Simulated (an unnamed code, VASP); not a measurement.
## S in VASP and in the unnamed code

File INCAR:

```
ALGO = Normal ; EDIFF = 1E-6
ENCUT = 520 ; GGA = PE
ISIF = 2 ; ISMEAR = 0
LASPH = T ; LCHARG = T
LELF = T ; LREAL = Auto
LVHAR = T ; LWAVE = F
NBANDS = 104 ; NELM = 100
PREC = Accurate ; SIGMA = 0.1
```

File KPOINTS:

```
k-points
0
Gamma
  2 2 2
```

The input POSCAR:

```
S
1.0
    9.9463068814      0.0000000000      0.0000000000
    0.0000000000      7.8826375100      0.0000000000
   -1.9192820659      0.0000000000      9.5232043192
S
28
Direct
    0.3171132400      0.0814504800      0.1045744900
    0.4618475200      0.6141025100      0.6662518800
    0.0674228100      0.7828560000      0.0763432600
    0.2217437000      0.3852443700      0.7627318700
    0.7776652100      0.4023975500      0.8645510900
    0.2223347900      0.5976024500      0.1354489100
    0.7782563000      0.6147556300      0.2372681300
    0.5381524800      0.1141025100      0.8337481200
    0.0674228100      0.7171440000      0.5763432600
    0.3171132400      0.4185495200      0.6045744900
    0.7776652100      0.0976024500      0.3645510900
    0.4618475200      0.8858974900      0.1662518800
    0.7782563000      0.8852443700      0.7372681300
    0.6828867600      0.5814504800      0.3954255100
    0.6828867600      0.9185495200      0.8954255100
    0.6224683400      0.3134095600      0.9541614200
    0.9394591000      0.4193787700      0.2548008300
    0.9325771900      0.2828560000      0.4236567400
    0.0605409000      0.5806212300      0.7451991700
    0.9325771900      0.2171440000      0.9236567400
    0.3775316600      0.8134095600      0.5458385800
    0.2223347900      0.9023975500      0.6354489100
    0.2217437000      0.1147556300      0.2627318700
    0.3775316600      0.6865904400      0.0458385800
    0.9394591000      0.0806212300      0.7548008300
    0.0605409000      0.9193787700      0.2451991700
    0.6224683400      0.1865904400      0.4541614200
    0.5381524800      0.3858974900      0.3337481200
```

Input for the unnamed code:

```yaml
crystal:
  lattice:
    - [9.9463068814, 0.0, 0.0]
    - [0.0, 7.88263751, 0.0]
    - [-1.9192820659, 0.0, 9.5232043192]
  atoms:
    - { symbol: S, position: [0.31711324, 0.08145048, 0.10457449] }
    - { symbol: S, position: [0.46184752, 0.61410251, 0.66625188] }
    - { symbol: S, position: [0.06742281, 0.782856, 0.07634326] }
    - { symbol: S, position: [0.2217437, 0.38524437, 0.76273187] }
    - { symbol: S, position: [0.77766521, 0.40239755, 0.86455109] }
    - { symbol: S, position: [0.22233479, 0.59760245, 0.13544891] }
    - { symbol: S, position: [0.7782563, 0.61475563, 0.23726813] }
    - { symbol: S, position: [0.53815248, 0.11410251, 0.83374812] }
    - { symbol: S, position: [0.06742281, 0.717144, 0.57634326] }
    - { symbol: S, position: [0.31711324, 0.41854952, 0.60457449] }
    - { symbol: S, position: [0.77766521, 0.09760245, 0.36455109] }
    - { symbol: S, position: [0.46184752, 0.88589749, 0.16625188] }
    - { symbol: S, position: [0.7782563, 0.88524437, 0.73726813] }
    - { symbol: S, position: [0.68288676, 0.58145048, 0.39542551] }
    - { symbol: S, position: [0.68288676, 0.91854952, 0.89542551] }
    - { symbol: S, position: [0.62246834, 0.31340956, 0.95416142] }
    - { symbol: S, position: [0.9394591, 0.41937877, 0.25480083] }
    - { symbol: S, position: [0.93257719, 0.282856, 0.42365674] }
    - { symbol: S, position: [0.0605409, 0.58062123, 0.74519917] }
    - { symbol: S, position: [0.93257719, 0.217144, 0.92365674] }
    - { symbol: S, position: [0.37753166, 0.81340956, 0.54583858] }
    - { symbol: S, position: [0.22233479, 0.90239755, 0.63544891] }
    - { symbol: S, position: [0.2217437, 0.11475563, 0.26273187] }
    - { symbol: S, position: [0.37753166, 0.68659044, 0.04583858] }
    - { symbol: S, position: [0.9394591, 0.08062123, 0.75480083] }
    - { symbol: S, position: [0.0605409, 0.91937877, 0.24519917] }
    - { symbol: S, position: [0.62246834, 0.18659044, 0.45416142] }
    - { symbol: S, position: [0.53815248, 0.38589749, 0.33374812] }
basis:
  ecutwfc: 420
kpoints:
  mp_grid: { grid: [2, 2, 2] }
hamiltonian:
  xc: pbe
scf:
  occupations: { method: gaussian, width: 0.1 }
  lower_state_search: "off"
output:
  forces: true
  stress: true
  eigenvalues: true
```

Alike in both runs: task single point; functional PBE; k mesh 2 × 2 × 2; occupations gaussian, width 0.1 eV; no spin polarisation.

|  | VASP | unnamed code |
| --- | --- | --- |
| version | VASP 6.6.1 | unnamed code |
| potentials or method | VASP PAW PBE potentials, release 64 (S) | scalar-relativistic, plane waves, PAW |
| plane-wave cutoff (eV) | 520 | 420 |
| valence electrons in the cell | 168 | 168 |

|  | VASP | unnamed code | unnamed code less VASP |
| --- | --- | --- | --- |
| gap on the k mesh at the Fermi level (eV) | 2.41 | 2.38 | -0.026 |
| least direct gap on the mesh (eV) | 2.47 | 2.44 | -0.033 |
| pressure (GPa) | 1.5 | 2.0 | +0.52 |
| traceless stress, the component that is largest in VASP (GPa) | -0.14 | -0.16 | -0.023 |
| rms of the force components (eV/Å) | 0.122 | 0.205 | +0.0830 |

Atom by atom the forces differ by 0.084 eV/Å (rms over components).
